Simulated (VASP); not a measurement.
# Ni3O4 (Cmmm) in VASP: notebook

Ni3O4 is run at these levels: PBEsol; tasks: single point.

All numbers are computed with VASP 6.6.1; they aren't measurements. Logs are shortened: lines on timing, memory, paths and dates and some standing lists are left out, and cuts for length are marked.

## (1) The cell of the first run

It takes space group Cmmm (No. 65, orthorhombic). The conventional cell has a = 5.456 Å, b = 7.572 Å, c = 2.784 Å, α = 90.00°, β = 90.00°, γ = 90.00°. Ni (site symmetry 2/m) has 6 O at 1.90 to 1.95 Å within 2.5 Å. Within 2.5 Å of Ni (site symmetry mmm) lie 6 O at 1.87 Å. O (site symmetry 2mm) has 4 Ni at 1.87 to 1.90 Å and 1 O at 2.49 Å within 2.5 Å. Within 2.5 Å of O (site symmetry m2m) lie 5 Ni at 1.87 to 1.95 Å.

## (2) Single point, PBEsol (8.21 Å³/atom)

Contents of INCAR:

```
SYSTEM = Ni3O4
PREC = Accurate
ENCUT = 520
EDIFF = 1E-6
ISMEAR = 0
SIGMA = 0.1
LREAL = .False.
LASPH = .True.
NELM = 60
ALGO = Normal
ISIF = 2
LWAVE = .False.
LCHARG = .True.
GGA = PS
LELF = .True.
LVHAR = .True.
NBANDS = 36
```

Contents of KPOINTS:

```
Automatic mesh
0
Gamma
  8 8 12
  0 0 0
```

Contents of POSCAR:

```
Ni3O4
1.0
    2.7279555844     -3.7861610736      0.0000000000
    2.7279555844      3.7861610736      0.0000000000
    0.0000000000      0.0000000000      2.7835180108
Ni O
3 4
Direct
    0.5000000000      0.0000000000      0.5000000000
    0.0000000000      0.5000000000      0.5000000000
    0.0000000000      0.0000000000      0.0000000000
    0.7714951888      0.7714951888      0.5000000000
    0.2285048112      0.2285048112      0.5000000000
    0.2474481310      0.7525518690      0.0000000000
    0.7525518690      0.2474481310      0.0000000000
```

Potentials or basis: VASP PAW PBE potentials, release 64 (Ni, O).

Command:

```sh
$ cat potpaw_PBE.64/Ni/POTCAR potpaw_PBE.64/O/POTCAR > POTCAR
$ mpirun -np 1 vasp_std > vasp.out
```

OUTCAR:

```text
SYSTEM = Ni3O4
   PREC = Accurate
   ENCUT = 520
   EDIFF = 1E-6
   ISMEAR = 0
   LREAL = .False.
   LASPH = .True.
   NELM = 60
   ISIF = 2
   GGA = PS

 ion  position               nearest neighbor table
   1  0.500  0.000  0.500-   4 1.90   5 1.90   6 1.95   7 1.95   6 1.95   7 1.95   3 2.72   3 2.72
                             3 2.72   3 2.72   2 2.73   2 2.73
   2  0.000  0.500  0.500-   4 1.90   5 1.90   6 1.95   7 1.95   6 1.95   7 1.95   3 2.72   3 2.72
                             3 2.72   3 2.72   1 2.73   1 2.73
   3  0.000  0.000  0.000-   4 1.87   5 1.87   4 1.87   5 1.87   6 1.87   7 1.87   1 2.72   2 2.72
                             1 2.72   2 2.72   2 2.72   2 2.72   1 2.72   1 2.72
   4  0.771  0.771  0.500-   3 1.87   3 1.87   1 1.90   2 1.90
   5  0.229  0.229  0.500-   3 1.87   3 1.87   1 1.90   2 1.90
   6  0.247  0.753  0.000-   3 1.87   2 1.95   1 1.95   1 1.95   2 1.95
   7  0.753  0.247  0.000-   3 1.87   2 1.95   1 1.95   1 1.95   2 1.95

  LATTYP: Found a base centered orthorhombic cell.
 ALAT       =     5.4559111688
 B/A-ratio  =     1.3879115537
 C/A-ratio  =     0.5101838950

  Lattice vectors:

 A1 = (   2.7279555844,  -3.7861610736,   0.0000000000)
 A2 = (   2.7279555844,   3.7861610736,   0.0000000000)
 A3 = (   0.0000000000,   0.0000000000,   2.7835180108)

Analysis of symmetry for initial positions (statically):
=====================================================================
 Subroutine PRICEL returns:
 Original cell was already a primitive cell.

 Routine SETGRP: Setting up the symmetry group for a
 base centered orthorhombic supercell.

 Subroutine GETGRP returns: Found  8 space group operations
 (whereof  8 operations were pure point group operations)
 out of a pool of  8 trial point group operations.

The static configuration has the point symmetry D_2h.

Analysis of symmetry for dynamics (positions and initial velocities):
=====================================================================
 Subroutine PRICEL returns:
 Original cell was already a primitive cell.

 Routine SETGRP: Setting up the symmetry group for a
 base centered orthorhombic supercell.

 Subroutine GETGRP returns: Found  8 space group operations
 (whereof  8 operations were pure point group operations)
 out of a pool of  8 trial point group operations.

The dynamic configuration has the point symmetry D_2h.

 Subroutine INISYM returns: Found  8 space group operations
 (whereof  8 operations are pure point group operations),
 and found     1 'primitive' translations

----------------------------------------------------------------------------------------

                                     Primitive cell

  volume of cell :      57.4990

  direct lattice vectors                    reciprocal lattice vectors
     2.727955584 -3.786161074  0.000000000     0.183287442 -0.132059886  0.000000000
     2.727955584  3.786161074  0.000000000     0.183287442  0.132059886  0.000000000
     0.000000000  0.000000000  2.783518011     0.000000000  0.000000000  0.359257600

  length of vectors
     4.666557333  4.666557333  2.783518011     0.225907281  0.225907281  0.359257600

  position of ions in fractional coordinates (direct lattice)
     0.500000000  1.000000000  0.500000000
     1.000000000  0.500000000  0.500000000
     0.000000000  0.000000000  0.000000000
     0.771495189  0.771495189  0.500000000
     0.228504811  0.228504811  0.500000000
     0.247448131  0.752551869  0.000000000
     0.752551869  0.247448131  0.000000000

  ion indices of the primitive-cell ions
   primitive index   ion index
                 1           1
                 2           2
                 3           3
                 4           4
                 5           5
                 6           6
                 7           7

----------------------------------------------------------------------------------------

 KPOINTS: Automatic mesh

Automatic generation of k-mesh.
 Grid dimensions read from file:
 generate k-points for:    8    8   12

 Generating k-lattice:

  Cartesian coordinates                     Fractional coordinates (reciprocal lattice)
     0.022910930 -0.016507486  0.000000000     0.125000000 -0.000000000  0.000000000
     0.022910930  0.016507486  0.000000000    -0.000000000  0.125000000  0.000000000
     0.000000000  0.000000000  0.029938133     0.000000000  0.000000000  0.083333333

  Length of vectors
     0.028238410  0.028238410  0.029938133

  Shift w.r.t. Gamma in fractional coordinates (k-lattice)
     0.000000000  0.000000000  0.000000000

 Subroutine IBZKPT returns following result:
 ===========================================

 Found    147 irreducible k-points:

 Following reciprocal coordinates:
            Coordinates               Weight
  0.000000  0.000000  0.000000      1.000000
  0.125000  0.000000  0.000000      4.000000
  0.250000  0.000000  0.000000      4.000000
  0.375000  0.000000  0.000000      4.000000
  0.500000  0.000000  0.000000      2.000000
  0.125000  0.125000  0.000000      2.000000
[... 16 lines left out ...]
  0.125000  0.000000  0.083333      8.000000
  0.250000  0.000000  0.083333      8.000000
 [... further k-points ...]
   k-points           NKPTS =    147   k-points in BZ     NKDIM =    147   number of bands    NBANDS=     36
   number of dos      NEDOS =    301   number of ions     NIONS =      7
   total plane-waves  NPLWV =  31104
   dimension x,y,z NGX =    36 NGY =   36 NGZ =   24
   dimension x,y,z NGXF=    72 NGYF=   72 NGZF=   48
   ions per type =               3   4
   NGX,Y,Z   is equivalent  to a cutoff of  12.82, 12.82, 14.33 a.u.
   NGXF,Y,Z  is equivalent  to a cutoff of  25.65, 25.65, 28.67 a.u.
 SYSTEM =  Ni3O4
   PREC   = accura    normal or accurate (medium, high low for compatibility)
   ISTART =      0    job   : 0-new  1-cont  2-samecut
   ICHARG =      2    charge: 1-file 2-atom 10-const
   ISPIN  =      1    spin polarized calculation?
   LNONCOLLINEAR =      F non collinear calculations
   LSORBIT =      F    spin-orbit coupling
   LASPH  =      T    aspherical Exc in radial PAW
   ENCUT  =  520.0 eV  38.22 Ry    6.18 a.u.   8.68  8.68  5.18*2*pi/ulx,y,z
   NELM   =     60;   NELMIN=  2; NELMDL= -5     # of ELM steps
   EDIFF  = 0.1E-05   stopping-criterion for ELM
   LREAL  =      F    real-space projection
   EDIFFG = 0.1E-04   stopping-criterion for IOM
   NSW    =      0    number of steps for IOM
   IBRION =     -1    ionic relax: 0-MD 1-quasi-New 2-CG
   NFREE  =      0    steps in history (QN), initial steepest desc. (CG)
   ISIF   =      2    stress and relaxation
   ISYM   =      2    0-nonsym 1-usesym 2-fastsym
   POTIM  = 0.5000    time-step for ionic-motion
   TEBEG  =    0.0;   TEEND  =   0.0 temperature during run
   PSTRESS=    0.0 pullay stress
   NELECT =      54.0000    total number of electrons
   NUPDOWN=      -1.0000    fix difference up-down
   EMIN   =  10.00;   EMAX   =-10.00  energy-range for DOS
   EFERMI =   0.00;   METHOD = LEGACY
   ISMEAR =     0;   SIGMA  =   0.10  broadening in eV -4-tet -1-fermi 0-gaus
   EFERMI_NEDOS =   21; number of points for ismear=-14 and -15
   IALGO  =     38    algorithm
   IMIX   =      4    mixing-type and parameters
     AMIX     =   0.40;   BMIX     =  1.00
     AMIX_MAG =   1.60;   BMIX_MAG =  1.00
  volume/ion in A,a.u.               =       8.21        55.43
  Fermi-wavevector in a.u.,A,eV,Ry     =   1.603194  3.029596 34.970095  2.570229
  Thomas-Fermi vector in A             =   2.699895
   LORBIT       =      0    0 simple, 1 ext, 2 COOP (PROOUT), +10 PAW based schemes
   GGA     = PS    functional components
   LHFCALC =     F    Hartree Fock is set to
   AEXX    =    0.0000 exact exchange contribution
   IVDW    =     0    specifies the selected vdW correction
   LEPSILON=     F    determine dielectric tensor
   LRPA    =     F    only Hartree local field effects (RPA)
 non-spin polarized calculation
 Gauss-broadening in eV      SIGMA  =   0.10
  energy-cutoff  :      520.00
  volume of cell :       57.50
 maximum number of plane-waves:      1566
   NGX = 17   NGY = 17   NGZ = 11

 number of electron      53.9999989 magnetization

 Free energy of the ion-electron system (eV)
  ---------------------------------------------------
  ext. energy  EPLUGINS =         0.00000000
  ---------------------------------------------------
  free energy    TOTEN  =       -43.64584404 eV

  energy without entropy =      -43.61990707  energy(sigma->0) =      -43.63287556

 E-fermi :   8.2692     XC(G=0): -13.0889

 val. band max:        8.2649195386   @ k =   0.1250   0.1250   0.2500
 cond. band min:       8.2710430474   @ k =   0.5000   0.3750   0.2500
 fundamental gap:      0.0061235088
 Fermi energy:         8.2691788569

 k-point     1 :       0.0000    0.0000    0.0000
  band No.  band energies     occupation
      1     -13.5728      2.00000
      2     -11.5165      2.00000
      3     -11.3732      2.00000
      4     -11.0637      2.00000
      5      -1.3957      2.00000
      6      -0.4827      2.00000
[... 28 lines left out ...]
     35      17.8648      0.00000
     36      21.5123      0.00000

 k-point     2 :       0.1250    0.0000    0.0000
  band No.  band energies     occupation
      1     -13.5154      2.00000
      2     -11.5843      2.00000
      3     -11.3791      2.00000
      4     -11.0865      2.00000
      5      -1.2506      2.00000
      6      -0.3562      2.00000
[... 28 lines left out ...]
     35      18.0161      0.00000
     36      21.4479      0.00000
[... 817 lines left out ...]
     35      18.2507      0.00000
     36      21.3717      0.00000

 k-point    24 :       0.2500    0.0000    0.0833
  band No.  band energies     occupation
      1     -13.2840      2.00000
      2     -11.7697      2.00000
      3     -11.3740      2.00000
      4     -11.1155      2.00000
      5      -0.7988      2.00000
      6       0.0881      2.00000
[... 28 lines left out ...]
     35      18.6239      0.00000
     36      21.2349      0.00000

 [... further k-points ...]

------------------------ aborting loop because EDIFF is reached ----------------------------------------

  FORCE on cell =-STRESS in cart. coord.  units (eV):
  Direction    XX          YY          ZZ          XY          YZ          ZX
  --------------------------------------------------------------------------------------
  -------------------------------------------------------------------------------------
  Total        9.6175886      9.6939144      9.6756350      0.0000000      0.0000000      0.0000000
  in kB      267.9886283    270.1154040    269.6060569      0.0000000      0.0000000      0.0000000
  external PRESSURE =     269.2366964 kB  Pullay stress =       0.0000000 kB

 VOLUME and BASIS-vectors are now :
 -----------------------------------------------------------------------------
  energy-cutoff  :      520.00
  volume of cell :       57.50
      direct lattice vectors                 reciprocal lattice vectors
     2.727955584 -3.786161074  0.000000000     0.183287442 -0.132059886  0.000000000
     2.727955584  3.786161074  0.000000000     0.183287442  0.132059886  0.000000000
     0.000000000  0.000000000  2.783518011     0.000000000  0.000000000  0.359257600

 POSITION                                       TOTAL-FORCE (eV/Angst)
 -----------------------------------------------------------------------------------
      1.36398     -1.89308      1.39176        -0.000000      0.000000      0.000000
      1.36398      1.89308      1.39176        -0.000000      0.000000      0.000000
      0.00000      0.00000      0.00000        -0.000000      0.000000      0.000000
      4.20921      0.00000      1.39176        -0.053601      0.000000      0.000000
      1.24670      0.00000      1.39176         0.053601      0.000000      0.000000
      2.72796      1.91240      0.00000        -0.000000     -0.035954      0.000000
      2.72796     -1.91240      0.00000        -0.000000      0.035954      0.000000
 -----------------------------------------------------------------------------------
    total drift:                               -0.000000     -0.000000      0.000000

  FREE ENERGIE OF THE ION-ELECTRON SYSTEM (eV)
  ---------------------------------------------------
  free  energy   TOTEN  =       -43.6458440422 eV

  energy  without entropy=      -43.6199070746  energy(sigma->0) =      -43.63287556
```

Wall time 3.3 min (1 thread of Intel Xeon 6975P-C (Granite Rapids), shared host); peak memory 0.34 GiB.

What came out:

```yaml
Free_energy: -43.6458 eV
Pressure: 26.9 GPa
Largest_force: 0.054 eV/Å
Band_gap_on_the_k_mesh: zero (bands 27 and 28 overlap by 0.48 eV)
```

Forces in eV/Å, atoms in the order of the input:
```
Ni   0.000  0.000  0.000
Ni   0.000  0.000  0.000
Ni   0.000  0.000  0.000
O   -0.054  0.000  0.000
O    0.054  0.000  0.000
O    0.000 -0.036  0.000
O    0.000  0.036  0.000
```

Levels at points of the mesh, in eV from the Fermi level:
| k point | band 24 | band 25 | band 26 | band 27 | band 28 | band 29 | band 30 | band 31 |
| --- | --- | --- | --- | --- | --- | --- | --- | --- |
| (0.00, 0.00, 0.00) | -1.66 | -1.26 | -1.11 | -0.85 | 0.64 | 1.02 | 1.79 | 2.10 |
| (0.50, 0.00, 0.00) | -1.21 | -1.18 | 0.16 | 0.21 | 0.22 | 0.36 | 0.75 | 0.82 |
| (0.50, 0.50, 0.00) | -1.02 | -0.92 | -0.91 | -0.51 | -0.19 | 0.04 | 0.64 | 1.71 |
| (0.00, 0.00, 0.50) | -1.12 | -1.10 | -0.69 | -0.36 | -0.23 | 0.21 | 0.38 | 1.63 |
| (0.50, 0.00, 0.50) | -1.24 | -1.18 | 0.18 | 0.22 | 0.27 | 0.28 | 0.36 | 0.59 |
| (0.50, 0.50, 0.50) | -1.22 | -1.11 | -1.06 | -0.75 | 0.68 | 0.76 | 1.71 | 2.10 |

Caveat: the cell stands under pressure; the PAW data sets were made with another functional, which shifts forces and pressure a little; the run has no spin polarisation; semilocal functionals often make such compounds metallic where correlation or magnetic order opens a gap, which also shifts bond lengths.

## (3) Single point, PBEsol (8.49 Å³/atom)

This run uses another cell than the first one, of 8.49 Å³/atom.

Contents of INCAR:

```
SYSTEM = Ni3O4
PREC = Accurate
ENCUT = 520
EDIFF = 1E-7
ISMEAR = 0
SIGMA = 0.1
LREAL = .FALSE.
LASPH = .TRUE.
NELM = 100
ALGO = Normal
ISIF = 2
LWAVE = .FALSE.
LCHARG = .TRUE.
GGA = PS
LELF = .TRUE.
LVHAR = .TRUE.
NBANDS = 36
```

Contents of KPOINTS:

```
regular mesh
0
G
  8 8 12
  0 0 0
```

Contents of POSCAR:

```
Ni3O4
1.0
    2.7764672659     -3.8257304893      0.0000000000
    2.7764672659      3.8257304893      0.0000000000
    0.0000000000      0.0000000000      2.7988666504
Ni O
3 4
Direct
    0.5000000000      0.0000000000      0.5000000000
    0.0000000000      0.5000000000      0.5000000000
    0.0000000000      0.0000000000      0.0000000000
    0.7756385498      0.7756385498      0.5000000000
    0.2243614502      0.2243614502      0.5000000000
    0.2440755867      0.7559244133      0.0000000000
    0.7559244133      0.2440755867      0.0000000000
```

Potentials or basis: VASP PAW PBE potentials, release 64 (Ni, O).

Command:

```sh
$ cat potpaw_PBE.64/Ni/POTCAR potpaw_PBE.64/O/POTCAR > POTCAR
$ mpirun -np 1 vasp_std > vasp.out
```

Run time: 3.6 min. Hardware: 1 thread of Intel Xeon 6975P-C (Granite Rapids), shared host; peak memory 0.35 GiB.

It converged, with:

```yaml
Free_energy: -43.9223 eV
Pressure: 18.7 GPa
Largest_force: 0.048 eV/Å
Band_gap_on_the_k_mesh: zero (bands 27 and 28 overlap by 0.45 eV)
```

Forces in eV/Å, atoms in the order of the input:
```
Ni   0.000  0.000  0.000
Ni   0.000  0.000  0.000
Ni   0.000  0.000  0.000
O   -0.048  0.000  0.000
O    0.048  0.000  0.000
O    0.000 -0.040  0.000
O    0.000  0.040  0.000
```

Stress tensor (GPa, compression positive):
```
18.52  0.00  0.00
 0.00 18.84  0.00
 0.00  0.00 18.75
```

Levels at points of the mesh, in eV from the Fermi level:
| k point | band 23 | band 24 | band 25 | band 26 | band 27 | band 28 | band 29 | band 30 | band 31 | band 32 |
| --- | --- | --- | --- | --- | --- | --- | --- | --- | --- | --- |
| (0.00, 0.00, 0.00) | -1.62 | -1.61 | -1.21 | -1.10 | -0.83 | 0.65 | 1.01 | 1.67 | 1.98 | 4.48 |
| (0.50, 0.00, 0.00) | -1.29 | -1.16 | -1.14 | 0.13 | 0.20 | 0.21 | 0.27 | 0.73 | 0.83 | 6.85 |
| (0.50, 0.50, 0.00) | -1.35 | -1.03 | -0.95 | -0.88 | -0.47 | -0.18 | -0.01 | 0.64 | 1.59 | 8.00 |
| (0.00, 0.00, 0.50) | -1.27 | -1.12 | -1.05 | -0.65 | -0.33 | -0.16 | 0.20 | 0.35 | 1.56 | 9.20 |
| (0.50, 0.00, 0.50) | -1.30 | -1.13 | -1.09 | 0.16 | 0.19 | 0.21 | 0.26 | 0.41 | 0.57 | 9.81 |
| (0.50, 0.50, 0.50) | -1.18 | -1.17 | -1.06 | -1.05 | -0.74 | 0.69 | 0.72 | 1.64 | 1.97 | 7.45 |

Caveat: the cell stands under pressure; the PAW data sets were made with another functional, which shifts forces and pressure a little; the run has no spin polarisation; semilocal functionals often make such compounds metallic where correlation or magnetic order opens a gap, which also shifts bond lengths. With open d or f shells a metallic result of PBEsol can be an artefact of self-interaction; +U or a hybrid may open a gap.

(Continued in part 2 of 2.)
